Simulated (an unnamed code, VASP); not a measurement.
One calculation of WS2, two programs

File INCAR:

```
PREC = Accurate
ENCUT = 520
EDIFF = 1E-6
ISMEAR = 0
SIGMA = 0.05
LREAL = False
LASPH = True
NELM = 150
ALGO = Normal
ISIF = 2
LWAVE = False
LCHARG = True
ISPIN = 2
MAGMOM = 2 2 0 0 0 0
LORBIT = 11
LMAXMIX = 4
LDAU = True
LDAUTYPE = 1
LDAUL = 2 -1
LDAUU = 4 0
LDAUJ = 0.9 0
LDAUPRINT = 1
LVHAR = True
NBANDS = 39
KPAR = 2
```

KPOINTS

```
Automatic mesh
0
Gamma
  7 7 7
```

The input POSCAR:

```
WS2
1.0
    1.5790001700      0.9116361700      6.1633291500
   -1.5790001700     -0.9116361700     12.3266583000
    0.0000000000     -3.6465446800     12.3266583000
W S
2 4
Direct
    0.0000000000      0.0000000000      0.0000000000
    0.0000000000      0.0000000000      0.5000000000
    0.7503000000      0.7503000000      0.0000000000
    0.5810000000      0.5810000000      0.0000000000
    0.7503000000      0.7503000000      0.5000000000
    0.5810000000      0.5810000000      0.5000000000
```

Input for the unnamed code:

```yaml
crystal:
  lattice:
    - [1.57900017, 0.91163617, 6.16332915]
    - [-1.57900017, -0.91163617, 12.3266583]
    - [0.0, -3.64654468, 12.3266583]
  atoms:
    - { symbol: W, position: [0.0, 0.0, 0.0], spin: 2.0 }
    - { symbol: S, position: [0.7503, 0.7503, 0.0] }
    - { symbol: S, position: [0.581, 0.581, 0.0] }
    - { symbol: W, position: [0.0, 0.0, 0.5], spin: 2.0 }
    - { symbol: S, position: [0.7503, 0.7503, 0.5] }
    - { symbol: S, position: [0.581, 0.581, 0.5] }
basis:
  ecutwfc: 420
  ecutrho_ratio: 4
kpoints:
  mp_grid: { grid: [7, 7, 7] }
hamiltonian:
  xc: lda
  hubbard:
    sites:
      - { site: 0, l: d, u: 4.0, j: 0.9 }
      - { site: 3, l: d, u: 4.0, j: 0.9 }
scf:
  occupations: { method: gaussian, width: 0.05 }
  lower_state_search: "off"
  max_iter: 150
output:
  forces: true
  stress: true
  eigenvalues: true
  populations: true
  hubbard: { sites: [{ site: 0, l: d }, { site: 3, l: d }] }
magnetization:
  spin_polarized: true
```

Alike in both runs: task single point; functional LDA; k mesh 7 × 7 × 7; occupations gaussian, width 0.05 eV; collinear spin; Hubbard terms W d U = 4.0 eV, J = 0.9 eV.

|  | VASP | unnamed code |
| --- | --- | --- |
| version | VASP 6.6.1 | unnamed code |
| potentials or method | VASP PAW LDA potentials, release 64 (W_sv, S) | scalar-relativistic, plane waves, PAW |
| plane-wave cutoff (eV) | 520 | 420 |
| valence electrons in the cell | 52 | 52 |

VASP gave:

```
gap on the k mesh at the Fermi level (eV) : 1.03
least direct gap on the mesh (eV)         : 1.78
pressure (GPa)                            : -0.7
rms of the force components (eV/Å)        : 0.248
net moment per atom (μB)                  : 0.00
```

**Question.** Estimate the unnamed code's values.

**Answer.** gap on the k mesh at the Fermi level (eV): 1.09; least direct gap on the mesh (eV): 1.80; pressure (GPa): -3.5; rms of the force components (eV/Å): 0.271; net moment per atom (μB): 0.00.

LDA's correlation is that of Perdew and Zunger in VASP and of Perdew and Wang (1992) in the unnamed code. The programs project onto different local orbitals, so the same U acts differently, and such runs can settle in different states. The unnamed code's warnings: seeded moment not kept.

Spin-orbit coupling is off throughout.

Cost of the runs:

- unnamed code: 41 s of wall time on 4 threads of an Arm Neoverse V2, started by `dft run input.yaml --threads 4 --pin off --max-ram 6144MiB --backend cpu --events-out ev --progress --plain --runs-dir out`.

Each time is that of a single run on a shared host, so it is rough. A run may also have computed things that aren't shown. The unnamed code was a development build.
